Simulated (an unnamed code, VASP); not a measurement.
One calculation of RbOs3, two programs

File INCAR:

```
PREC = Accurate ; ENCUT = 600
EDIFF = 1E-6 ; ISMEAR = 0
SIGMA = 0.1 ; LREAL = F
LASPH = T ; NELM = 100
ALGO = Fast ; ISIF = 3
LWAVE = F ; LCHARG = F
GGA = PE ; IBRION = 2
NSW = 90 ; EDIFFG = -0.04
```

The input KPOINTS:

```
regular mesh
0
Gamma
  6 4 4
```

File POSCAR:

```
RbOs3
1.0
    3.7123698196      0.0000000000      0.0000000000
    0.0000000000      5.0535132944      0.0000000000
    0.0000000000      0.0000000000      6.3227443431
Rb Os
1 3
Direct
    0.0000000000      0.0000000000      0.8794099090
    0.5000000000      0.2334009973      0.3593184216
    0.5000000000      0.7665990027      0.3593184216
    0.0000000000      0.5000000000      0.4864075342
```

Input for the unnamed code:

```yaml
crystal:
  lattice:
    - [3.7123698196, 0.0, 0.0]
    - [0.0, 5.0535132944, 0.0]
    - [0.0, 0.0, 6.3227443431]
  atoms:
    - { symbol: Rb, position: [0.0, 0.0, 0.879409909] }
    - { symbol: Os, position: [0.5, 0.2334009973, 0.3593184216] }
    - { symbol: Os, position: [0.5, 0.7665990027, 0.3593184216] }
    - { symbol: Os, position: [0.0, 0.5, 0.4864075342] }
basis:
  ecutwfc: 420
kpoints:
  mp_grid: { grid: [6, 4, 4] }
hamiltonian:
  xc: pbe
scf:
  occupations: { method: gaussian, width: 0.1 }
  lower_state_search: "off"
output:
  forces: true
  stress: true
  eigenvalues: true
relax:
  adjacent_minimum: "off"
  f_tol: 0.04
  max_steps: 70
  cell: { stress_tol: 0.4 }
```

Alike in both runs: task relaxation of cell and atoms; functional PBE; k mesh 6 × 4 × 4; occupations gaussian, width 0.1 eV; no spin polarisation.

|  | VASP | unnamed code |
| --- | --- | --- |
| version | VASP 6.6.1 | unnamed code |
| potentials or method | VASP PAW PBE potentials, release 64 (Rb_sv, Os) | scalar-relativistic, plane waves, PAW |
| plane-wave cutoff (eV) | 600 | 420 |
| valence electrons in the cell | 33 | 57 |

The unnamed code gave:

```
gap on the k mesh at the Fermi level, each at its own relaxed structure (eV)  : none
relaxed volume (Å³/atom)                                                      : 29.56
relaxed length of the cell vector where the two differ most in proportion (Å) : 3.689
```

Estimate VASP's values.

gap on the k mesh at the Fermi level, each at its own relaxed structure (eV): none; relaxed volume (Å³/atom): 29.48; relaxed length of the cell vector where the two differ most in proportion (Å): 3.674.

A gap of «none» marks a metal or a gap that the smearing closes. VASP's potentials hold 33 valence electrons a cell and the unnamed code's 57, so a difference there can come from the potentials and not from the codes.

Neither program's run includes spin-orbit coupling.

How long it took:

- unnamed code: 24 s of wall time on 1 thread of an Intel Xeon 6975P-C (Granite Rapids), started by `dft run input.yaml --threads 1 --pin off --max-ram 2560MiB --backend cpu --events-out ev --progress --plain --runs-dir out`.

Each time is that of a single run on a host shared with other jobs, which can slow it. The unnamed code's time covers its whole relaxation, of 4 steps. The unnamed code was a development build.
